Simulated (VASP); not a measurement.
# H4CS in VASP: further runs

H4CS is run at these levels: PBE+D3(BJ); tasks: single point, relaxation of the atoms.

Program: VASP 6.6.1. These are calculated values, not measurements. Logs are shortened: lines on timing, memory, paths and dates and some standing lists are left out, and cuts for length are marked.

## 1. The cell of the first run

The cell holds a disordered packing, 36 atoms: a = 7.541 Å, b = 7.592 Å, c = 7.635 Å, α = 91.15°, β = 90.59°, γ = 90.11°.

## 2. Single point, PBE+D3(BJ)

INCAR

```
ALGO = Normal ; EDIFF = 1E-6
ENCUT = 520 ; GGA = PE
ISIF = 2 ; ISMEAR = -1
IVDW = 12 ; LASPH = T
LCHARG = F ; LREAL = Auto
LWAVE = F ; NBANDS = 66
NELM = 100 ; PREC = Accurate
SIGMA = 0.02
```

KPOINTS

```
k-points
0
Gamma
  1 1 1
```

POSCAR

```
H4CS
1.0
    7.5411330000     -0.0073920000     -0.0388630000
   -0.0073920000      7.5913320000     -0.0762350000
   -0.0388630000     -0.0762350000      7.6343620000
C H S
6 24 6
Direct
    0.1066136052      0.8676473619      0.2926621008
    0.1156414945      1.0296063073      0.3256835623
    0.9586263816      0.2816595581      0.1401593759
    0.8659809683      0.4228850455      0.0965363261
    0.3077880897      0.3711934565      0.3866674781
    0.2541569537      0.4948140185      0.2875157673
   -0.0132989900      0.7854166165      0.3037528738
    0.2205351893      0.8036280744      0.2764782762
    0.0395297925      1.1270562560      0.3825804147
    0.2358776195      1.0978821037      0.2642347788
    0.8751294924      0.1695549755      0.1676284385
    1.0918462223      0.2770374243      0.2061013570
    0.7096250002      0.4322381471      0.0973008395
    0.9560469554      0.5429537912      0.1019924042
    0.2098565672      0.2746225020      0.4381101528
    0.3965134398      0.4245140626      0.5023435529
    0.1270200061      0.4871785421      0.2360480725
    0.3140450355      0.6193886591      0.3287666771
    0.6768361902      1.0606312973      0.8329656246
    0.6014941852      1.0941310299      0.5727769979
    0.9824690291      0.4562799036      0.6061496943
    0.8571078027      0.3906848625      0.7841904328
    0.4168935969      0.5942538100      0.8171612343
    0.1450613820      0.6750247689      0.8115017383
    0.6979388379      0.4178221923      0.5059069339
    0.5212307114      0.5093423827      0.3191997322
    0.1781762121      0.2206445058      0.9191135154
    0.0499230355      0.0707132150      0.7167109682
    0.4025851716      0.9627944227      0.2323893340
    0.5170980096      0.9411539930      0.0038044901
    0.6828916334      0.9707612727      0.6561707715
    0.9454973018      0.3049185942      0.6604468495
    0.2844421902      0.6617157867      0.7031105127
    0.6479694123      0.5544767332      0.4174877441
    0.1570238744      0.0433624675      0.8830349093
    0.5728331568      0.9715716602      0.1808703570
```

Potentials or basis: VASP PAW PBE potentials, release 64 (C, H, S).

Started as:

```
$ cat potpaw_PBE.64/C/POTCAR potpaw_PBE.64/H/POTCAR potpaw_PBE.64/S/POTCAR > POTCAR
$ mpirun -np 1 vasp_gam > vasp.out
```

OUTCAR:

```text
EDIFF = 1E-6
   ENCUT = 520
   GGA = PE
   ISIF = 2
   ISMEAR = -1
   IVDW = 12
   LASPH = T
   LREAL = Auto
   NELM = 100
   PREC = Accurate
 IVDW          = 12

 ion  position               nearest neighbor table
   1  0.107  0.868  0.293-   8 1.00   7 1.10   2 1.25
   2  0.116  0.030  0.326-   9 1.03  10 1.15   1 1.25
   3  0.959  0.282  0.140-  11 1.08  12 1.12   4 1.33
   4  0.866  0.423  0.097-  14 1.14  13 1.18   3 1.33
   5  0.308  0.371  0.387-  15 1.12  16 1.17   6 1.28
   6  0.254  0.495  0.288-  17 1.03  18 1.09   5 1.28
   7  0.987  0.785  0.304-   1 1.10
   8  0.221  0.804  0.276-   1 1.00
   9  0.040  0.127  0.383-   2 1.03
  10  0.236  0.098  0.264-   2 1.15
  11  0.875  0.170  0.168-   3 1.08
  12  0.092  0.277  0.206-   3 1.12
[... 16 lines left out ...]
  29  0.403  0.963  0.232-  36 1.35
  30  0.517  0.941  0.004-  36 1.43
  31  0.683  0.971  0.656-  20 1.30  19 1.50
  32  0.945  0.305  0.660-  21 1.26  22 1.32
  33  0.284  0.662  0.703-  24 1.35  23 1.42
  34  0.648  0.554  0.417-  26 1.25  25 1.30
  35  0.157  0.043  0.883-  27 1.38  28 1.52
  36  0.573  0.972  0.181-  29 1.35  30 1.43

  LATTYP: Found a triclinic cell.
 ALAT       =    13.1099410555
 B/A-ratio  =     0.5752304095
 C/A-ratio  =     0.5790810460
 COS(alpha) =     0.0019020902
 COS(beta)  =     0.5685155989
 COS(gamma) =     0.5822915231

  Lattice vectors:

 A1 = (   7.5873880000,  -7.5224890000,  -7.5969900000)
 A2 = (   7.5411330000,  -0.0073920000,  -0.0388630000)
 A3 = (   0.0073920000,  -7.5913320000,   0.0762350000)

Analysis of symmetry for initial positions (statically):
=====================================================================
 Subroutine PRICEL returns:
 Original cell was already a primitive cell.

 Routine SETGRP: Setting up the symmetry group for a
 triclinic supercell.

 Subroutine GETGRP returns: Found  1 space group operations
 (whereof  1 operations were pure point group operations)
 out of a pool of  2 trial point group operations.

The static configuration has the point symmetry C_1 .

Analysis of symmetry for dynamics (positions and initial velocities):
=====================================================================
 Subroutine PRICEL returns:
 Original cell was already a primitive cell.

 Routine SETGRP: Setting up the symmetry group for a
 triclinic supercell.

 Subroutine GETGRP returns: Found  1 space group operations
 (whereof  1 operations were pure point group operations)
 out of a pool of  2 trial point group operations.

The dynamic configuration has the point symmetry C_1 .

 Subroutine INISYM returns: Found  1 space group operations
 (whereof  1 operations are pure point group operations),
 and found     1 'primitive' translations

----------------------------------------------------------------------------------------

                                     Primitive cell

  volume of cell :     436.9904

  direct lattice vectors                    reciprocal lattice vectors
     7.541133000 -0.007392000 -0.038863000     0.132609688  0.000135920  0.000676412
    -0.007392000  7.591332000 -0.076235000     0.000135920  0.131742539  0.001316243
    -0.038863000 -0.076235000  7.634362000     0.000676412  0.001316243  0.131003302

  length of vectors
     7.541236762  7.591718379  7.634841534     0.132611482  0.131749184  0.131011660

  position of ions in fractional coordinates (direct lattice)
     0.106613605  0.867647362  0.292662101
     0.115641494  0.029606307  0.325683562
     0.958626382  0.281659558  0.140159376
     0.865980968  0.422885046  0.096536326
     0.307788090  0.371193457  0.386667478
     0.254156954  0.494814019  0.287515767
[... 28 lines left out ...]
     0.157023874  0.043362468  0.883034909
     0.572833157  0.971571660  0.180870357

  ion indices of the primitive-cell ions
   primitive index   ion index
                 1           1
                 2           2
                 3           3
                 4           4
                 5           5
                 6           6
[... 28 lines left out ...]
                35          35
                36          36

----------------------------------------------------------------------------------------

 KPOINTS: k-points

Automatic generation of k-mesh.
 Grid dimensions read from file:
 generate k-points for:    1    1    1

 Generating k-lattice:

  Cartesian coordinates                     Fractional coordinates (reciprocal lattice)
     0.132609688  0.000135920  0.000676412     1.000000000 -0.000000000  0.000000000
     0.000135920  0.131742539  0.001316243    -0.000000000  1.000000000 -0.000000000
     0.000676412  0.001316243  0.131003302     0.000000000  0.000000000  1.000000000

  Length of vectors
     0.132611482  0.131749184  0.131011660

  Shift w.r.t. Gamma in fractional coordinates (k-lattice)
     0.000000000  0.000000000  0.000000000

 Subroutine IBZKPT returns following result:
 ===========================================

 Found      1 irreducible k-points:

 Following reciprocal coordinates:
            Coordinates               Weight
  0.000000  0.000000  0.000000      1.000000
   k-points           NKPTS =      1   k-points in BZ     NKDIM =      1   number of bands    NBANDS=     66
   number of dos      NEDOS =    301   number of ions     NIONS =     36
   total plane-waves  NPLWV = 188160
   dimension x,y,z NGX =    56 NGY =   56 NGZ =   60
   dimension x,y,z NGXF=   112 NGYF=  112 NGZF=  120
   ions per type =               6  24   6
   NGX,Y,Z   is equivalent  to a cutoff of  12.35, 12.26, 13.06 a.u.
   NGXF,Y,Z  is equivalent  to a cutoff of  24.69, 24.53, 26.13 a.u.
 SYSTEM =  unknown system
   PREC   = accura    normal or accurate (medium, high low for compatibility)
   ISTART =      0    job   : 0-new  1-cont  2-samecut
   ICHARG =      2    charge: 1-file 2-atom 10-const
   ISPIN  =      1    spin polarized calculation?
   LNONCOLLINEAR =      F non collinear calculations
   LSORBIT =      F    spin-orbit coupling
   LASPH  =      T    aspherical Exc in radial PAW
   ENCUT  =  520.0 eV  38.22 Ry    6.18 a.u.  14.02 14.12 14.20*2*pi/ulx,y,z
   NELM   =    100;   NELMIN=  2; NELMDL= -5     # of ELM steps
   EDIFF  = 0.1E-05   stopping-criterion for ELM
   LREAL  =      T    real-space projection
   EDIFFG = 0.1E-04   stopping-criterion for IOM
   NSW    =      0    number of steps for IOM
   IBRION =     -1    ionic relax: 0-MD 1-quasi-New 2-CG
   NFREE  =      0    steps in history (QN), initial steepest desc. (CG)
   ISIF   =      2    stress and relaxation
   ISYM   =      2    0-nonsym 1-usesym 2-fastsym
   POTIM  = 0.5000    time-step for ionic-motion
   TEBEG  =    0.0;   TEEND  =   0.0 temperature during run
   PSTRESS=    0.0 pullay stress
   NELECT =      84.0000    total number of electrons
   NUPDOWN=      -1.0000    fix difference up-down
   EMIN   =  10.00;   EMAX   =-10.00  energy-range for DOS
   EFERMI =   0.00;   METHOD = LEGACY
   ISMEAR =    -1;   SIGMA  =   0.02  broadening in eV -4-tet -1-fermi 0-gaus
   EFERMI_NEDOS =   21; number of points for ismear=-14 and -15
   IALGO  =     38    algorithm
   IMIX   =      4    mixing-type and parameters
     AMIX     =   0.40;   BMIX     =  1.00
     AMIX_MAG =   1.60;   BMIX_MAG =  1.00
  volume/ion in A,a.u.               =      12.14        81.92
  Fermi-wavevector in a.u.,A,eV,Ry     =   0.944809  1.785430 12.145428  0.892664
  Thomas-Fermi vector in A             =   2.072650
   LORBIT       =      0    0 simple, 1 ext, 2 COOP (PROOUT), +10 PAW based schemes
   GGA     = PE    functional components
   LHFCALC =     F    Hartree Fock is set to
   AEXX    =    0.0000 exact exchange contribution
   IVDW    =    12    specifies the selected vdW correction
   LEPSILON=     F    determine dielectric tensor
   LRPA    =     F    only Hartree local field effects (RPA)
 non-spin polarized calculation
  energy-cutoff  :      520.00
  volume of cell :      436.99
 maximum number of plane-waves:      5882
   NGX = 29   NGY = 29   NGZ = 29

 number of electron      83.9999994 magnetization

 Free energy of the ion-electron system (eV)
  ---------------------------------------------------
  ext. energy  EPLUGINS =         0.00000000
  ---------------------------------------------------
  free energy    TOTEN  =      -155.24996244 eV

  energy without entropy =     -155.24996244  energy(sigma->0) =     -155.24996244

 E-fermi :  -0.3408     XC(G=0):  -7.1357

 val. band max:       -0.8257591443   @ k =   0.0000   0.0000   0.0000
 cond. band min:       2.3602979823   @ k =   0.0000   0.0000   0.0000
 fundamental gap:      3.1860571266
 Fermi energy:        -0.3407760628

 k-point     1 :       0.0000    0.0000    0.0000
  band No.  band energies     occupation
      1     -15.7081      2.00000
      2     -15.0549      2.00000
      3     -14.7779      2.00000
      4     -14.3655      2.00000
      5     -14.0023      2.00000
      6     -13.9037      2.00000
[... 46 lines left out ...]
     53       4.7952      0.00000
     54       4.9546      0.00000
 [bands above 54 left out]

------------------------ aborting loop because EDIFF is reached ----------------------------------------

 Edisp (eV)   -2.55480

 E8    (eV) :    -0.7011

  FORCE on cell =-STRESS in cart. coord.  units (eV):
  Direction    XX          YY          ZZ          XY          YZ          ZX
  --------------------------------------------------------------------------------------
  -------------------------------------------------------------------------------------
  Total       9.39476    31.14531     3.85928    -2.14862    -4.78000    -1.13462
  in kB      34.44485   114.19087    14.14961    -7.87769   -17.52533    -4.15995
  external pressure =       54.26 kB  Pullay stress =        0.00 kB

 VOLUME and BASIS-vectors are now :
 -----------------------------------------------------------------------------
  energy-cutoff  :      520.00
  volume of cell :      436.99
      direct lattice vectors                 reciprocal lattice vectors
     7.541133000 -0.007392000 -0.038863000     0.132609688  0.000135920  0.000676412
    -0.007392000  7.591332000 -0.076235000     0.000135920  0.131742539  0.001316243
    -0.038863000 -0.076235000  7.634362000     0.000676412  0.001316243  0.131003302

 POSITION                                       TOTAL-FORCE (eV/Angst)
 -----------------------------------------------------------------------------------
      0.78620      6.56350      2.16400        -4.358929     -3.443416      0.683421
      0.85919      0.19907      2.47963         3.250860      3.915014     -0.897514
      7.22160      2.12040      1.01130        -1.368680     -0.909438      0.977934
      6.52360      3.19650      0.67110        -0.087421      1.827284      0.492348
      2.30330      2.78610      2.91170        -0.278842     -2.095745      5.724501
      1.90180      3.73250      2.14740         0.475129      2.567533     -0.149159
[... 28 lines left out ...]
      1.14950      0.26070      6.73200        -0.615738      0.385109     -1.603895
      4.30560      7.35750      1.28450        -0.500603     -0.467118     -1.694408
 -----------------------------------------------------------------------------------
    total drift:                               -0.010238     -0.010796     -0.013988

  FREE ENERGIE OF THE ION-ELECTRON SYSTEM (eV)
  ---------------------------------------------------
  free  energy   TOTEN  =      -157.8047618601 eV

  energy  without entropy=     -157.8047618601  energy(sigma->0) =     -157.80476186
```

It took 45 s on 1 thread of AMD EPYC 7R13 (Zen 3), shared host; peak memory 0.39 GiB.

Results:

* Free energy: -157.8048 eV
* Pressure: 5.4 GPa
* Largest force: 6.102 eV/Å
* Band gap on the k mesh: 3.19 eV
* Dispersion energy per atom: -0.071 eV

Forces in eV/Å, atoms in the order of the input:
```
C   -4.359 -3.443  0.683
C    3.251  3.915 -0.898
C   -1.369 -0.909  0.978
C   -0.087  1.827  0.492
C   -0.279 -2.096  5.725
C    0.475  2.568 -0.149
H    0.175  0.067  0.480
H    3.040 -1.890 -1.732
H   -2.172  0.707  0.837
H   -0.682 -0.765  1.289
H    0.201 -0.635 -0.271
H   -1.070  0.184 -1.611
H    2.558 -0.192 -0.535
H   -1.614 -0.135 -0.530
H    1.297  0.225 -0.837
H   -0.589 -1.494 -1.567
H   -1.308  0.625 -1.309
H    0.268  0.258 -1.060
H    0.079 -0.878 -2.535
H   -0.727  1.200 -0.515
H    0.971  2.453 -1.361
H   -0.431 -0.219  0.907
H   -1.407  0.618 -0.590
H    0.277 -0.194  0.468
H   -0.093 -1.562  0.222
H   -1.387 -1.236 -1.593
H   -0.287 -0.773 -0.383
H    1.752 -0.610  2.500
H    0.277  0.057  0.016
H    0.332  0.199  1.493
S    0.740 -0.489  3.102
S   -0.932 -0.867 -0.230
S    1.234 -0.266  0.486
S    2.982  3.834  1.323
S   -0.616  0.385 -1.604
S   -0.501 -0.467 -1.694
```

Levels at points of the mesh, in eV from the valence-band top:
```csv
k point,band 38,band 39,band 40,band 41,band 42,band 43,band 44,band 45,band 46,band 47
"(0.00, 0.00, 0.00)",-0.92,-0.64,-0.43,-0.19,0.00,3.19,3.48,3.81,3.92,4.25
```

Caveat: the k points lie up to 0.83 Å⁻¹ apart; the atoms stand as in a frame of molecular dynamics.

## 3. Single point, PBE+D3(BJ)

This run uses another cell than the first one, of 21.88 Å³/atom.

INCAR

```
  ALGO = Normal
  EDIFF = 1E-6
  ENCUT = 520
  GGA = PE
  ISIF = 2
  ISMEAR = -1
  IVDW = 12
  LASPH = T
  LCHARG = F
  LREAL = Auto
  LWAVE = F
  NBANDS = 66
  NELM = 80
  PREC = Accurate
  SIGMA = 0.02
```

KPOINTS is that of step 2.

POSCAR

```
H4CS
1.0
    9.2357460000      0.0000000000      0.0000000000
    0.0000000000      9.2357460000      0.0000000000
    0.0000000000      0.0000000000      9.2357460000
C H S
6 24 6
Direct
    0.1763346000      0.9280368229      0.4003338689
    0.0357249289      0.9132228011      0.4294180401
    0.9145381640      0.2711946215      0.1892627710
    0.8210941100      0.3238610808      0.0911217834
    0.3227694215      0.2868189610      0.4431575326
    0.3197716819      0.3907879843      0.3428023334
    0.2146075586      0.9893520061      0.3068780074
    0.2589827714      0.8793478865      0.4695058169
   -0.0472556438      0.9619866717      0.3607185642
   -0.0021679079      0.8519447251      0.5231364966
    0.9060191604      0.2966723829      0.3048070053
    1.0046945304      0.2014541572      0.1575239659
    0.7324251941      0.3955913798      0.1228959973
    0.8307863147      0.2999637791     -0.0246400271
    0.2254560253      0.2536598975      0.5014297571
    0.4227580829      0.2299553921      0.4709244532
    0.2194029572      0.4467756544      0.3147127465
    0.4173745003      0.4233198684      0.2843153375
    0.7112897784      1.0549796697      0.6948310755
    0.6352957457      0.8690197344      0.6237394462
    1.0066887198      0.4111215191      0.6825230282
    0.8183607411      0.4471827189      0.5940740816
    0.2786141040      0.5210761234      0.5916502338
    0.3084248908      0.5783149759      0.7929014465
    0.5266401513      0.6566420298      0.4360901118
    0.6422716821      0.7945041626      0.3226407497
    0.2897559163      0.0473477125      0.7401384185
    0.2735673023      0.1705808076      0.9111350683
    0.6762935787      1.0977312224      0.1635494659
    0.6015123236      0.9535006407      0.0275340902
    0.5955237809      0.9697558626      0.7243718845
    0.8964680839      0.3282317332      0.6308916886
    0.2237517506      0.6230477180      0.6823130289
    0.6698524534      0.6825467213      0.4163382327
    0.1791008736      0.1017929651      0.8196552537
    0.5604684734      1.0059961106      0.1587045452
```

Potentials or basis: VASP PAW PBE potentials, release 64 (C, H, S).

Started as:

```
$ cat potpaw_PBE.64/C/POTCAR potpaw_PBE.64/H/POTCAR potpaw_PBE.64/S/POTCAR > POTCAR
$ mpirun -np 1 vasp_gam > vasp.out
```

Run time: 82 s. Hardware: 1 thread of AMD EPYC 7R13 (Zen 3), shared host; peak memory 0.65 GiB.

Results (log left out):

| Item | Value |
| --- | --- |
| Free energy | -165.2854 eV |
| Pressure | -0.6 GPa |
| Largest force | 0.505 eV/Å |
| Band gap on the k mesh | 4.36 eV |
| Dispersion energy per atom | -0.037 eV |

Forces on the atoms (eV/Å):
```
C    0.044 -0.009 -0.008
C   -0.046 -0.001  0.007
C   -0.214  0.132 -0.237
C    0.233 -0.096  0.250
C    0.018 -0.021  0.034
C    0.026  0.039 -0.035
H    0.004  0.007 -0.003
H   -0.001  0.005 -0.003
H    0.000 -0.001  0.012
H   -0.005  0.002  0.008
H   -0.012 -0.002 -0.050
H   -0.026 -0.010 -0.002
H    0.035 -0.027  0.009
H    0.030 -0.005  0.041
H   -0.002 -0.021 -0.009
H   -0.022  0.002  0.005
H    0.016 -0.007 -0.011
H   -0.033 -0.005  0.001
H   -0.101 -0.063  0.032
H   -0.025  0.061  0.055
H   -0.084 -0.070 -0.042
H    0.079 -0.139  0.033
H   -0.030  0.043  0.045
H   -0.039  0.009 -0.043
H    0.135  0.039 -0.013
H    0.031 -0.128  0.102
H   -0.069  0.048  0.059
H   -0.310 -0.256 -0.285
H   -0.161 -0.128 -0.009
H   -0.038  0.050  0.109
S    0.122  0.003 -0.097
S    0.005  0.200  0.009
S    0.066 -0.056 -0.012
S   -0.202  0.121 -0.096
S    0.386  0.212  0.249
S    0.191  0.077 -0.107
```

Stress tensor (GPa, compression positive):
```
-0.65 -0.03 -0.10
-0.03 -0.52 -0.01
-0.10 -0.01 -0.55
```

Levels at points of the mesh, in eV from the valence-band top:
```csv
k point,band 40,band 41,band 42,band 43,band 44,band 45
"(0.00, 0.00, 0.00)",-0.15,-0.14,0.00,4.36,4.58,4.82
```

Caveat: the k points lie up to 0.68 Å⁻¹ apart.

[end of part 1 of 2]
